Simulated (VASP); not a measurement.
# InAs (Fm-3m) in VASP: a series of runs

The runs below take InAs through vibrations by perturbation theory, elastic constants, with LDA.

Everything below comes from runs of VASP 6.6.1. Logs are shortened: lines on timing, memory, paths and dates and some standing lists are left out, and cuts for length are marked.

## (1) The cell of the first run

Symmetry: Fm-3m, No. 225, cubic system. Conventional cell: a = 5.755 Å, b = 5.755 Å, c = 5.755 Å, α = 90.00°, β = 90.00°, γ = 90.00°. In (site symmetry m-3m) has 6 As at 2.88 Å within 3.8 Å. Within 3.8 Å of As (site symmetry m-3m) lie 6 In at 2.88 Å.

## (2) Vibrations by perturbation theory, LDA

File INCAR:

```
SYSTEM = InAs
PREC     = Accurate       ! precision mode
ENCUT    = 520            ! plane-wave cutoff, eV
EDIFF    = 1E-8           ! SCF threshold, eV
ISMEAR   = -1             ! smearing method
SIGMA    = 0.05           ! smearing width, eV
LREAL    = .FALSE.        ! projectors in reciprocal space
LASPH    = .TRUE.         ! aspherical terms in the spheres
NELM     = 60             ! most SCF steps
ALGO     = Normal         ! electronic algorithm
ISIF     = 2              ! what is computed and relaxed
LWAVE    = .FALSE.        ! write WAVECAR
LCHARG   = .TRUE.         ! write CHGCAR
IBRION   = 8              ! ionic algorithm
NSW      = 1              ! ionic steps
```

File KPOINTS:

```
Automatic mesh
0
G
  6 6 6
  0 0 0
```

File POSCAR:

```
InAs
1.0
    0.0000000000      2.8773040000      2.8773040000
    2.8773040000      0.0000000000      2.8773040000
    2.8773040000      2.8773040000      0.0000000000
In As
1 1
Direct
    0.5000000000      0.5000000000      0.5000000000
    0.0000000000      0.0000000000      0.0000000000
```

Potentials or basis: VASP PAW LDA potentials, release 64 (In_d, As).

Run with:

```bash
cat potpaw_LDA.64/In_d/POTCAR potpaw_LDA.64/As/POTCAR > POTCAR
mpirun -np 1 vasp_std > vasp.out
```

OUTCAR:

```text
SYSTEM = InAs
   PREC = Accurate
   ENCUT = 520
   EDIFF = 1E-8
   ISMEAR = -1
   LREAL = .FALSE.
   LASPH = .TRUE.
   NELM = 60
   ISIF = 2
   IBRION = 8
   NSW = 1

 ion  position               nearest neighbor table
   1  0.500  0.500  0.500-   2 2.88   2 2.88   2 2.88   2 2.88   2 2.88   2 2.88
   2  0.000  0.000  0.000-   1 2.88   1 2.88   1 2.88   1 2.88   1 2.88   1 2.88

  LATTYP: Found a face centered cubic cell.
 ALAT       =     5.7546080000

  Lattice vectors:

 A1 = (   0.0000000000,   2.8773040000,   2.8773040000)
 A2 = (   2.8773040000,   0.0000000000,   2.8773040000)
 A3 = (   2.8773040000,   2.8773040000,   0.0000000000)

Analysis of symmetry for initial positions (statically):
=====================================================================
 Subroutine PRICEL returns:
 Original cell was already a primitive cell.

 Routine SETGRP: Setting up the symmetry group for a
 face centered cubic supercell.

 Subroutine GETGRP returns: Found 48 space group operations
 (whereof 48 operations were pure point group operations)
 out of a pool of 48 trial point group operations.

The static configuration has the point symmetry O_h .

Analysis of symmetry for dynamics (positions and initial velocities):
=====================================================================
 Subroutine PRICEL returns:
 Original cell was already a primitive cell.

 Routine SETGRP: Setting up the symmetry group for a
 face centered cubic supercell.

 Subroutine GETGRP returns: Found 48 space group operations
 (whereof 48 operations were pure point group operations)
 out of a pool of 48 trial point group operations.

The dynamic configuration has the point symmetry O_h .

 Subroutine INISYM returns: Found 48 space group operations
 (whereof 48 operations are pure point group operations),
 and found     1 'primitive' translations

----------------------------------------------------------------------------------------

                                     Primitive cell

  volume of cell :      47.6417

  direct lattice vectors                    reciprocal lattice vectors
     0.000000000  2.877304000  2.877304000    -0.173773783  0.173773783  0.173773783
     2.877304000  0.000000000  2.877304000     0.173773783 -0.173773783  0.173773783
     2.877304000  2.877304000  0.000000000     0.173773783  0.173773783 -0.173773783

  length of vectors
     4.069122340  4.069122340  4.069122340     0.300985021  0.300985021  0.300985021

  position of ions in fractional coordinates (direct lattice)
     0.500000000  0.500000000  0.500000000
     0.000000000  0.000000000  0.000000000

  ion indices of the primitive-cell ions
   primitive index   ion index
                 1           1
                 2           2

----------------------------------------------------------------------------------------

 KPOINTS: Automatic mesh

Automatic generation of k-mesh.
 Grid dimensions read from file:
 generate k-points for:    6    6    6

 Generating k-lattice:

  Cartesian coordinates                     Fractional coordinates (reciprocal lattice)
    -0.028962297  0.028962297  0.028962297     0.166666667  0.000000000  0.000000000
     0.028962297 -0.028962297  0.028962297     0.000000000  0.166666667  0.000000000
     0.028962297  0.028962297 -0.028962297     0.000000000  0.000000000  0.166666667

  Length of vectors
     0.050164170  0.050164170  0.050164170

[... 73 lines left out ...]
   LEPSILON=     F    determine dielectric tensor
   LRPA    =     F    only Hartree local field effects (RPA)
 non-spin polarized calculation
  energy-cutoff  :      520.00
  volume of cell :       47.64
 maximum number of plane-waves:      1303
   NGX = 15   NGY = 15   NGZ = 15

--------------------------------------- Ionic step        1  -------------------------------------------

 number of electron      18.0000002 magnetization

 Free energy of the ion-electron system (eV)
  ---------------------------------------------------
  ext. energy  EPLUGINS =         0.00000000
  ---------------------------------------------------
  free energy    TOTEN  =        -8.73347229 eV

  energy without entropy =       -8.72038369  energy(sigma->0) =       -8.72692799

 E-fermi :   5.8140     XC(G=0): -10.3347

 val. band max:        5.8084484883   @ k =   0.3333   0.0000   0.0000
 cond. band min:       5.9690961762   @ k =   0.5000   0.0000   0.0000
 fundamental gap:      0.1606476879
 Fermi energy:         5.8139700808

 k-point     1 :       0.0000    0.0000    0.0000
  band No.  band energies     occupation
      1      -8.4874      2.00000
      2      -8.4874      2.00000
      3      -8.4642      2.00000
      4      -8.4642      2.00000
      5      -8.4642      2.00000
      6      -6.3550      2.00000
      7       4.9361      2.00000
      8       5.5634      1.98677
      9       5.5634      1.98677
     10       5.5634      1.98677
     11      12.9872      0.00000
     12      12.9872      0.00000
     13      12.9872      0.00000
[... 228 lines left out ...]
      2      -8.4823      2.00000
      3      -8.4750      2.00000
      4      -8.4162      2.00000
      5      -8.3840      2.00000
      6      -3.8067      2.00000
      7       1.1853      2.00000
      8       1.5375      2.00000
      9       2.7095      2.00000
     10       6.4962      0.00000
     11      11.1592      0.00000
     12      11.3383      0.00000
     13      14.0620      0.00000

------------------------ aborting loop because EDIFF is reached ----------------------------------------

  FORCE on cell =-STRESS in cart. coord.  units (eV):
  Direction    XX          YY          ZZ          XY          YZ          ZX
  --------------------------------------------------------------------------------------
  -------------------------------------------------------------------------------------
  Total       -1.4799464     -1.4799464     -1.4799464     -0.0000000      0.0000000      0.0000000
  in kB      -49.7701928    -49.7701928    -49.7701928     -0.0000000      0.0000000      0.0000000
  external PRESSURE =     -49.7701928 kB  Pullay stress =       0.0000000 kB

 VOLUME and BASIS-vectors are now :
 -----------------------------------------------------------------------------
  energy-cutoff  :      520.00
  volume of cell :       47.64
      direct lattice vectors                 reciprocal lattice vectors
     0.000000000  2.877304000  2.877304000    -0.173773783  0.173773783  0.173773783
     2.877304000  0.000000000  2.877304000     0.173773783 -0.173773783  0.173773783
     2.877304000  2.877304000  0.000000000     0.173773783  0.173773783 -0.173773783

 POSITION                                       TOTAL-FORCE (eV/Angst)
 -----------------------------------------------------------------------------------
      2.87730      2.87730      2.87730        -0.000000     -0.000000     -0.000000
      0.00000      0.00000      0.00000         0.000000      0.000000      0.000000
 -----------------------------------------------------------------------------------
    total drift:                                0.000000      0.000000      0.000000

  FREE ENERGIE OF THE ION-ELECTRON SYSTEM (eV)
  ---------------------------------------------------
  free  energy   TOTEN  =        -8.7334722880 eV

  energy  without entropy=       -8.7203836888  energy(sigma->0) =       -8.72692799

[... ionic steps 2 to 3 ...]

--------------------------------------- Ionic step        4  -------------------------------------------

------------------------ aborting loop because EDIFF is reached ----------------------------------------

[... ionic steps 5 to 6 ...]

--------------------------------------- Ionic step        7  -------------------------------------------

 Free energy of the ion-electron system (eV)
  ---------------------------------------------------
  ---------------------------------------------------
  free energy    TOTEN  =        -0.04436001 eV

  energy without entropy =       -0.04436001

------------------------ aborting loop because EDIFF is reached ----------------------------------------

 INTERNAL STRAIN TENSOR  FOR ION    2  DIRECTION 1   (eV/Angst):
 -----------------------------------------------------------------------------
    -0.07154 -0.00000  0.00000
    -0.00000  0.04206  0.00000
     0.00000  0.00000  0.04206

 INTERNAL STRAIN TENSOR FOR ION    2 for displacements in x,y,z  (eV/Angst):
          X           Y           Z          XY          YZ          ZX
  --------------------------------------------------------------------------------
  x     0.00000     0.00000     0.00000     0.00000     0.00000     0.00000
  y     0.00000     0.00000     0.00000     0.00000     0.00000     0.00000
  z     0.00000     0.00000     0.00000     0.00000     0.00000     0.00000

 SECOND DERIVATIVES (NOT SYMMETRIZED)
 ------------------------------------
               1X          1Y          1Z          2X          2Y          2Z
  1X    -1.702310    0.000000    0.000000    1.702310    0.000000    0.000000
  1Y     0.000000   -1.702310    0.000000    0.000000    1.702310    0.000000
  1Z     0.000000    0.000000   -1.702310    0.000000    0.000000    1.702310
  2X     1.673242    0.000000    0.000000   -1.673242    0.000000    0.000000
  2Y     0.000000    1.673242    0.000000    0.000000   -1.673242    0.000000
  2Z     0.000000    0.000000    1.673242    0.000000    0.000000   -1.673242

 Eigenvectors and eigenvalues of the dynamical matrix
 ----------------------------------------------------

   1 f  =    3.013608 THz    18.935055 2PiTHz  100.523131 cm-1    12.463274 meV
             X         Y         Z           dx          dy          dz
      2.877304  2.877304  2.877304    -0.134975    0.617066    0.000000
      0.000000  0.000000  0.000000     0.165659   -0.757343    0.000000
[... 21 lines left out ...]
   6 f/i=    0.012709 THz     0.079851 2PiTHz    0.423914 cm-1     0.052559 meV
             X         Y         Z           dx          dy          dz
      2.877304  2.877304  2.877304     0.022542    0.078071    0.770978
      0.000000  0.000000  0.000000     0.018367    0.063610    0.628176

--------------------------------------------------------------------------------------------------------

 ELASTIC MODULI CONTR FROM IONIC RELAXATION (kBar)
 Direction    XX          YY          ZZ          XY          YZ          ZX
 --------------------------------------------------------------------------------
 XX           0.0000      0.0000      0.0000      0.0000      0.0000      0.0000
 YY           0.0000      0.0000      0.0000      0.0000      0.0000      0.0000
 ZZ           0.0000      0.0000      0.0000      0.0000      0.0000      0.0000
 XY           0.0000      0.0000      0.0000      0.0000      0.0000      0.0000
 YZ           0.0000      0.0000      0.0000      0.0000      0.0000      0.0000
 ZX           0.0000      0.0000      0.0000      0.0000      0.0000      0.0000
 --------------------------------------------------------------------------------
```

Wall time 77 s (1 thread of Intel Xeon Platinum 8488C (Sapphire Rapids), shared host); peak memory 0.2 GiB.

What came out:

| Item | Value |
| --- | --- |
| Highest phonon frequency at Γ, LO-TO splitting left out | 101 cm⁻¹ |

Phonon frequencies in cm⁻¹ (negative: imaginary):
| q point | frequencies |
| --- | --- |
| (0.000, 0.000, 0.000) | 0 0 0 101 101 101 |

Caveat: the cell stands under pressure or tension, which shifts response properties; spin-orbit coupling is left out, which moves the levels of the heavy elements.

## (3) Elastic constants, LDA

File INCAR:

```
ALGO     = Normal         # electronic algorithm
EDIFF    = 1E-8           # SCF threshold, eV
ENCUT    = 600            # plane-wave cutoff, eV
GGA      = CA             # functional
IBRION   = 6              # ionic algorithm
ISIF     = 3              # what is computed and relaxed
ISMEAR   = -1             # smearing method
LASPH    = True           # aspherical terms in the spheres
LCHARG   = False          # write CHGCAR
LREAL    = False          # projectors in reciprocal space
LWAVE    = False          # write WAVECAR
NELM     = 60             # most SCF steps
NFREE    = 2            
NSW      = 1              # ionic steps
POTIM    = 0.015          # step
PREC     = Accurate       # precision mode
SIGMA    = 0.05           # smearing width, eV
```

File KPOINTS:

```
k-points
0
Gamma
  6 6 6
```

POSCAR is that of step 2.

Potentials or basis: VASP PAW LDA potentials, release 64 (In_d, As).

Run with:

```bash
cat potpaw_LDA.64/In_d/POTCAR potpaw_LDA.64/As/POTCAR > POTCAR
mpirun -np 1 vasp_std > vasp.out
```

OUTCAR:

```text
EDIFF = 1E-8
   ENCUT = 600
   GGA = CA
   IBRION = 6
   ISIF = 3
   ISMEAR = -1
   LASPH = True
   LREAL = False
   NELM = 60
   NFREE = 2
   NSW = 1
   POTIM = 0.015
   PREC = Accurate

 ion  position               nearest neighbor table
   1  0.500  0.500  0.500-   2 2.88   2 2.88   2 2.88   2 2.88   2 2.88   2 2.88
   2  0.000  0.000  0.000-   1 2.88   1 2.88   1 2.88   1 2.88   1 2.88   1 2.88

  LATTYP: Found a face centered cubic cell.
 ALAT       =     5.7546080000

  Lattice vectors:

 A1 = (   0.0000000000,   2.8773040000,   2.8773040000)
 A2 = (   2.8773040000,   0.0000000000,   2.8773040000)
 A3 = (   2.8773040000,   2.8773040000,   0.0000000000)

[... 798 lines left out ...]
  --------------------------------------------------------------------------------
  x     0.00000     0.00000     0.00000     0.00000     0.00000     0.00000
  y     0.00000     0.00000     0.00000     0.00000     0.00000     0.00000
  z     0.00000     0.00000     0.00000     0.00000     0.00000     0.00000

 INTERNAL STRAIN TENSOR FOR ION    2 for displacements in x,y,z  (eV/Angst):
          X           Y           Z          XY          YZ          ZX
  --------------------------------------------------------------------------------
  x     0.00000     0.00000     0.00000     0.00000     0.00000     0.00000
  y     0.00000     0.00000     0.00000     0.00000     0.00000     0.00000
  z     0.00000     0.00000     0.00000     0.00000     0.00000     0.00000

 Eigenvectors and eigenvalues of the dynamical matrix
 ----------------------------------------------------

   1 f  =    3.009648 THz    18.910177 2PiTHz  100.391055 cm-1    12.446899 meV
             X         Y         Z           dx          dy          dz
      2.877304  2.877304  2.877304     0.000000   -0.629914    0.000000
      0.000000  0.000000  0.000000     0.000000    0.776665    0.000000
[... 21 lines left out ...]
   6 f/i=    0.005937 THz     0.037305 2PiTHz    0.198048 cm-1     0.024555 meV
             X         Y         Z           dx          dy          dz
      2.877304  2.877304  2.877304     0.000000    0.000000    0.776665
      0.000000  0.000000  0.000000     0.000000    0.000000    0.629914

--------------------------------------------------------------------------------------------------------

 ELASTIC MODULI CONTR FROM IONIC RELAXATION (kBar)
 Direction    XX          YY          ZZ          XY          YZ          ZX
 --------------------------------------------------------------------------------
 XX           0.0000      0.0000      0.0000      0.0000      0.0000      0.0000
 YY           0.0000      0.0000      0.0000      0.0000      0.0000      0.0000
 ZZ           0.0000      0.0000      0.0000      0.0000      0.0000      0.0000
 XY           0.0000      0.0000      0.0000      0.0000      0.0000      0.0000
 YZ           0.0000      0.0000      0.0000      0.0000      0.0000      0.0000
 ZX           0.0000      0.0000      0.0000      0.0000      0.0000      0.0000
 --------------------------------------------------------------------------------

 TOTAL ELASTIC MODULI (kBar)
 Direction    XX          YY          ZZ          XY          YZ          ZX
 --------------------------------------------------------------------------------
 XX        1151.1784    293.5175    293.5175      0.0000     -0.0000     -0.0000
 YY         293.5175   1151.1784    293.5175     -0.0000      0.0000      0.0000
 ZZ         293.5175    293.5175   1151.1784      0.0000      0.0000     -0.0000
 XY           0.0000     -0.0000      0.0000     54.7229     -0.0000      0.0000
 YZ          -0.0000      0.0000      0.0000     -0.0000     54.7229      0.0000
 ZX          -0.0000      0.0000     -0.0000      0.0000      0.0000     54.7229
 --------------------------------------------------------------------------------
```

It took 9.9 min on 1 thread of Intel Xeon 8259CL, shared host; peak memory 0.25 GiB.

Results:

* Elastic constants C11, C12, C44: 110, 24, 5 GPa
* Voigt bulk modulus: 53 GPa
* Highest phonon frequency at Γ, LO-TO splitting left out: 100 cm⁻¹

Phonon frequencies in cm⁻¹ (negative: imaginary):
```csv
q point,frequencies
"(0.000, 0.000, 0.000)",0 0 0 100 100 100
```

Elastic tensor in Voigt notation (GPa, in the Cartesian axes of the cell as first typed):
```
110  24  24   0   0   0
 24 110  24   0   0   0
 24  24 110   0   0   0
  0   0   0   5   0   0
  0   0   0   0   5   0
  0   0   0   0   0   5
```

Clamped-ion elastic tensor (GPa):
```
110  24  24   0   0   0
 24 110  24   0   0   0
 24  24 110   0   0   0
  0   0   0   5   0   0
  0   0   0   0   5   0
  0   0   0   0   0   5
```

Pressure term: the cell is under a tension of 4.9 GPa (a pressure of −4.9 GPa), the mean of the first three numbers on OUTCAR's first "in kB" line. That line isn't among those quoted here. VASP's IBRION = 6 tables leave the pressure out of the nine constants of the upper-left block (C11, C12, …, C33). This is a convention, and it matters only for a stressed cell: the moduli and the test of stability need the slopes of stress against strain, which include it. So 4.9 GPa was taken from those nine, and the others, such as C44, are unchanged. That makes C11 110 GPa in place of 115, and the Voigt bulk modulus 53 GPa in place of 58. The table in the OUTCAR excerpt is as VASP printed it.

Caveat: the cell is under stress, which shifts elastic constants; spin-orbit coupling is left out, which moves the levels of the heavy elements.
